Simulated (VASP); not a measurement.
# PtS2 in VASP: further runs, part 2 of 3

VASP 6.6.1.

### 3 Single point, PBE+D3(BJ) (layers slid over each other)

The input, INCAR:

```
  PREC = Accurate
  ENCUT = 400
  EDIFF = 1E-6
  ISMEAR = 0
  SIGMA = 0.1
  LREAL = F
  LASPH = T
  NELM = 120
  ALGO = Normal
  ISIF = 2
  LWAVE = F
  LCHARG = F
  LDIPOL = T
  IDIPOL = 3
  DIPOL = 0.5 0.5 0.386
  GGA = PE
  IVDW = 12
  NBANDS = 31
  GGA_COMPAT = F
  NELMDL = -8
```

The input, KPOINTS:

```
Automatic mesh
0
Gamma
  12 12 1
```

The input, POSCAR:

```
PtS2
1.0
    3.4282869062      0.0000000000      0.0000000000
   -1.7141434531      2.9689835522      0.0000000000
    0.0000000000      0.0000000000     23.1700237591
Pt S
2 4
Direct
    0.0000000000      0.0000000000      0.2553949017
    1.0000000000      1.0000000000      0.5162928594
    0.3333333333      0.6666666667      0.3165733430
    0.3333333333      0.6666666667      0.1942164603
    0.6666666667      0.3333333333      0.5774713008
    0.6666666667      0.3333333333      0.4551144181
```

Potentials or basis: VASP PAW PBE potentials, release 64 (Pt, S).

On the command line:

```console
cat potpaw_PBE.64/Pt/POTCAR potpaw_PBE.64/S/POTCAR > POTCAR
mpirun -np 1 vasp_std > vasp.out
```

OUTCAR:

```text
PREC = Accurate
   ENCUT = 400
   EDIFF = 1E-6
   ISMEAR = 0
   LREAL = F
   LASPH = T
   NELM = 120
   ISIF = 2
   GGA = PE
   IVDW = 12
   NELMDL = -8
 IVDW          = 12

 ion  position               nearest neighbor table
   1  0.000  0.000  0.255-   3 2.43   3 2.43   3 2.43   4 2.43   4 2.43   4 2.43
   2  0.000  0.000  0.516-   6 2.43   6 2.43   6 2.43   5 2.43   5 2.43   5 2.43
   3  0.333  0.667  0.317-   1 2.43   1 2.43   1 2.43
   4  0.333  0.667  0.194-   1 2.43   1 2.43   1 2.43
   5  0.667  0.333  0.577-   2 2.43   2 2.43   2 2.43
   6  0.667  0.333  0.455-   2 2.43   2 2.43   2 2.43

  LATTYP: Found a hexagonal cell.
 ALAT       =     3.4282869062
 C/A-ratio  =     6.7584844539

  Lattice vectors:

 A1 = (   3.4282869062,   0.0000000000,   0.0000000000)
 A2 = (  -1.7141434531,   2.9689835522,   0.0000000000)
 A3 = (   0.0000000000,   0.0000000000,  23.1700237591)

Analysis of symmetry for initial positions (statically):
=====================================================================
 Subroutine PRICEL returns:
 Original cell was already a primitive cell.

 Routine SETGRP: Setting up the symmetry group for a
 hexagonal supercell.

 Subroutine GETGRP returns: Found 12 space group operations
 (whereof  6 operations were pure point group operations)
 out of a pool of 24 trial point group operations.

The static configuration has the point symmetry C_3v.
 The point group associated with its full space group is D_3d.

Analysis of symmetry for dynamics (positions and initial velocities):
=====================================================================
 Subroutine PRICEL returns:
 Original cell was already a primitive cell.

 Routine SETGRP: Setting up the symmetry group for a
 hexagonal supercell.

 Subroutine GETGRP returns: Found 12 space group operations
 (whereof  6 operations were pure point group operations)
 out of a pool of 24 trial point group operations.

The dynamic configuration has the point symmetry C_3v.
 The point group associated with its full space group is D_3d.

 Subroutine INISYM returns: Found 12 space group operations
 (whereof  6 operations are pure point group operations),
 and found     1 'primitive' translations

----------------------------------------------------------------------------------------

                                     Primitive cell

  volume of cell :     235.8367

  direct lattice vectors                    reciprocal lattice vectors
     3.428286906  0.000000000  0.000000000     0.291690873  0.168407804  0.000000000
    -1.714143453  2.968983552  0.000000000     0.000000000  0.336815608  0.000000000
     0.000000000  0.000000000 23.170023759     0.000000000  0.000000000  0.043159213

  length of vectors
     3.428286906  3.428286906 23.170023759     0.336815608  0.336815608  0.043159213

  position of ions in fractional coordinates (direct lattice)
     0.000000000  0.000000000  0.255394902
     0.000000000  0.000000000  0.516292859
     0.333333333  0.666666667  0.316573343
     0.333333333  0.666666667  0.194216460
     0.666666667  0.333333333  0.577471301
     0.666666667  0.333333333  0.455114418

  ion indices of the primitive-cell ions
   primitive index   ion index
                 1           1
                 2           2
                 3           3
                 4           4
                 5           5
[... 50 lines left out ...]
   number of dos      NEDOS =    301   number of ions     NIONS =      6
   total plane-waves  NPLWV =  92160
   dimension x,y,z NGX =    24 NGY =   24 NGZ =  160
   dimension x,y,z NGXF=    48 NGYF=   48 NGZF=  320
   ions per type =               2   4
   NGX,Y,Z   is equivalent  to a cutoff of  11.64, 11.64, 11.48 a.u.
   NGXF,Y,Z  is equivalent  to a cutoff of  23.28, 23.28, 22.96 a.u.
 SYSTEM =  unknown system
   PREC   = accura    normal or accurate (medium, high low for compatibility)
   ISTART =      0    job   : 0-new  1-cont  2-samecut
   ICHARG =      2    charge: 1-file 2-atom 10-const
   ISPIN  =      1    spin polarized calculation?
   LNONCOLLINEAR =      F non collinear calculations
   LSORBIT =      F    spin-orbit coupling
   LASPH  =      T    aspherical Exc in radial PAW
   ENCUT  =  400.0 eV  29.40 Ry    5.42 a.u.   5.59  5.59 37.78*2*pi/ulx,y,z
   NELM   =    120;   NELMIN=  2; NELMDL= -8     # of ELM steps
   EDIFF  = 0.1E-05   stopping-criterion for ELM
   LREAL  =      F    real-space projection
   EDIFFG = 0.1E-04   stopping-criterion for IOM
   NSW    =      0    number of steps for IOM
   IBRION =     -1    ionic relax: 0-MD 1-quasi-New 2-CG
   NFREE  =      0    steps in history (QN), initial steepest desc. (CG)
   ISIF   =      2    stress and relaxation
   ISYM   =      2    0-nonsym 1-usesym 2-fastsym
   POTIM  = 0.5000    time-step for ionic-motion
   TEBEG  =    0.0;   TEEND  =   0.0 temperature during run
   PSTRESS=    0.0 pullay stress
   NELECT =      44.0000    total number of electrons
   NUPDOWN=      -1.0000    fix difference up-down
   EMIN   =  10.00;   EMAX   =-10.00  energy-range for DOS
   EFERMI =   0.00;   METHOD = LEGACY
   ISMEAR =     0;   SIGMA  =   0.10  broadening in eV -4-tet -1-fermi 0-gaus
   EFERMI_NEDOS =   21; number of points for ismear=-14 and -15
   IALGO  =     38    algorithm
   IMIX   =      4    mixing-type and parameters
     AMIX     =   0.40;   BMIX     =  1.00
     AMIX_MAG =   1.60;   BMIX_MAG =  1.00
  volume/ion in A,a.u.               =      39.31       265.25
  Fermi-wavevector in a.u.,A,eV,Ry     =   0.935453  1.767750 11.906078  0.875072
  Thomas-Fermi vector in A             =   2.062362
   LORBIT       =      0    0 simple, 1 ext, 2 COOP (PROOUT), +10 PAW based schemes
   GGA     = PE    functional components
   LHFCALC =     F    Hartree Fock is set to
   AEXX    =    0.0000 exact exchange contribution
   IVDW    =    12    specifies the selected vdW correction
   LEPSILON=     F    determine dielectric tensor
   LRPA    =     F    only Hartree local field effects (RPA)
 non-spin polarized calculation
 Gauss-broadening in eV      SIGMA  =   0.10
  energy-cutoff  :      400.00
  volume of cell :      235.84
 maximum number of plane-waves:      4347
 NGX is ok and might be reduce to    24
   NGX = 11   NGY = 11   NGZ = 75

 number of electron      44.0000007 magnetization

 dipolmoment           0.000000      0.000000     -0.000011 electrons x Angstroem

 Free energy of the ion-electron system (eV)
  ---------------------------------------------------
  ext. energy  EPLUGINS =         0.00000000
  ---------------------------------------------------
  free energy    TOTEN  =       -27.37716770 eV

  energy without entropy =      -27.36032673  energy(sigma->0) =      -27.36874721

 E-fermi :   0.4893     XC(G=0):  -5.6500

 val. band max:        0.4698220600   @ k =   0.2500   0.1667   0.0000
 cond. band min:       0.5176136502   @ k =   0.0833   0.0833   0.0000
 fundamental gap:      0.0477915902
 Fermi energy:         0.4893136994

 k-point     1 :       0.0000    0.0000    0.0000
  band No.  band energies     occupation
      1     -14.8339      2.00000
      2     -14.7607      2.00000
      3     -12.9742      2.00000
      4     -12.8321      2.00000
      5      -6.5276      2.00000
      6      -6.1741      2.00000
[... 635 lines left out ...]
     30       5.8136      0.00000
     31       8.4821      0.00000

------------------------ aborting loop because EDIFF is reached ----------------------------------------

 vacuum level on the upper side and lower side of the slab       (xc-potential included)        -0.264        -0.264

 Edisp (eV)   -1.96641

 E8    (eV) :    -0.8129

  FORCE on cell =-STRESS in cart. coord.  units (eV):
  Direction    XX          YY          ZZ          XY          YZ          ZX
  --------------------------------------------------------------------------------------
  -------------------------------------------------------------------------------------
  Total      -0.13674    -0.13674    -1.44912     0.00000     0.00000     0.00000
  in kB      -0.92898    -0.92898    -9.84469     0.00000     0.00000     0.00000
  external pressure =       -3.90 kB  Pullay stress =        0.00 kB

 VOLUME and BASIS-vectors are now :
 -----------------------------------------------------------------------------
  energy-cutoff  :      400.00
  volume of cell :      235.84
      direct lattice vectors                 reciprocal lattice vectors
     3.428286906  0.000000000  0.000000000     0.291690873  0.168407804  0.000000000
    -1.714143453  2.968983552  0.000000000     0.000000000  0.336815608  0.000000000
     0.000000000  0.000000000 23.170023759     0.000000000  0.000000000  0.043159213

 POSITION                                       TOTAL-FORCE (eV/Angst)
 -----------------------------------------------------------------------------------
      0.00000      0.00000      5.91751        -0.000000     -0.000000      0.492255
      0.00000      0.00000     11.96252         0.000000     -0.000000     -0.492255
     -0.00000      1.97932      7.33501        -0.000000      0.000000     -0.046919
     -0.00000      1.97932      4.50000        -0.000000      0.000000     -0.162826
      1.71414      0.98966     13.38002         0.000000     -0.000000      0.162826
      1.71414      0.98966     10.54501         0.000000     -0.000000      0.046919
 -----------------------------------------------------------------------------------
    total drift:                               -0.000000      0.000000     -0.000384

  FREE ENERGIE OF THE ION-ELECTRON SYSTEM (eV)
  ---------------------------------------------------
  free  energy   TOTEN  =       -29.3435818166 eV

  energy  without entropy=      -29.3267408449  energy(sigma->0) =      -29.33516133

 vacuum level on the upper side and lower side of the slab         5.516         5.516
```

It took 2.1 min on 1 thread of Intel Xeon 8481C, shared host; peak memory 0.33 GiB.

What came out:

* Free energy: -29.3436 eV
* Largest force: 0.492 eV/Å
* Band gap on the k mesh: zero (bands 22 and 23 overlap by 0.70 eV)
* Dispersion energy per atom: -0.328 eV

Forces in eV/Å, atoms in the order of the input:
```
Pt   0.000  0.000  0.492
Pt   0.000  0.000 -0.492
S    0.000  0.000 -0.047
S    0.000  0.000 -0.163
S    0.000  0.000  0.163
S    0.000  0.000  0.047
```

Levels at points of the mesh, in eV from the Fermi level:
| k point | band 19 | band 20 | band 21 | band 22 | band 23 | band 24 | band 25 | band 26 |
| --- | --- | --- | --- | --- | --- | --- | --- | --- |
| (0.00, 0.00, 0.00) | 0.26 | 0.26 | 0.33 | 0.33 | 0.67 | 0.67 | 0.70 | 0.70 |
| (0.50, 0.00, 0.00) | -2.00 | -1.95 | -1.64 | -1.59 | 0.95 | 1.07 | 1.27 | 1.41 |

Caveat: the cell differs from its parent crystal (layers slid over each other); spin-orbit coupling is left out, which moves the levels of the heavy elements.

### 4 Single point, PBE+D3(BJ) (layers slid over each other)

The input, INCAR:

```
SYSTEM = PtS2
  PREC = Accurate
  ENCUT = 400
  EDIFF = 1E-6
  ISMEAR = 0
  SIGMA = 0.1
  LREAL = .False.
  LASPH = .True.
  NELM = 120
  ALGO = Normal
  ISIF = 2
  LWAVE = .False.
  LCHARG = .True.
  LDIPOL = .True.
  IDIPOL = 3
  DIPOL = 0.5 0.5 0.391
  GGA = PE
  IVDW = 12
  LELF = .True.
  LVHAR = .True.
  LVACPOTAV = .True.
  NBANDS = 31
  GGA_COMPAT = .False.
  NELMDL = -8
```

The input, KPOINTS:

```
Automatic mesh
0
Gamma
  12 12 1
  0 0 0
```

The input, POSCAR:

```
PtS2
1.0
    3.4282869062      0.0000000000      0.0000000000
   -1.7141434531      2.9689835522      0.0000000000
    0.0000000000      0.0000000000     23.1700237591
Pt S
2 4
Direct
    0.0000000000      0.0000000000      0.2553949017
    1.0000000000      1.0000000000      0.5270826628
    0.3333333333      0.6666666667      0.3165733430
    0.3333333333      0.6666666667      0.1942164603
    0.6666666667      0.3333333333      0.5882611041
    0.6666666667      0.3333333333      0.4659042214
```

On the command line:

```console
cat potpaw_PBE.64/Pt/POTCAR potpaw_PBE.64/S/POTCAR > POTCAR
mpirun -np 1 vasp_std > vasp.out
```

It took 99 s on 1 thread of Intel Xeon (Emerald Rapids), shared host; peak memory 0.33 GiB.

The run converged. Its results:

| Item | Value |
| --- | --- |
| Free energy | -29.2797 eV |
| Largest force | 0.360 eV/Å |
| Band gap on the k mesh | zero (bands 22 and 23 overlap by 0.69 eV) |
| Dispersion energy per atom | -0.321 eV |

Forces on the atoms (eV/Å):
```
Pt   0.000  0.000  0.360
Pt   0.000  0.000 -0.360
S    0.000  0.000 -0.032
S    0.000  0.000 -0.101
S    0.000  0.000  0.101
S    0.000  0.000  0.032
```

Levels at points of the mesh, in eV from the Fermi level:
```
           k point  band 19  band 20  band 21  band 22  band 23  band 24  band 25  band 26
(0.00, 0.00, 0.00)     0.29     0.29     0.33     0.33     0.69     0.69     0.70     0.70
(0.50, 0.00, 0.00)    -1.98    -1.94    -1.61    -1.58     0.99     1.08     1.31     1.40
```

Caveat: the cell differs from its parent crystal (layers slid over each other); spin-orbit coupling is left out, which moves the levels of the heavy elements.

[end of part 2 of 3]

The gap in the log of VASP goes by the Fermi energy; the results here count the filled bands.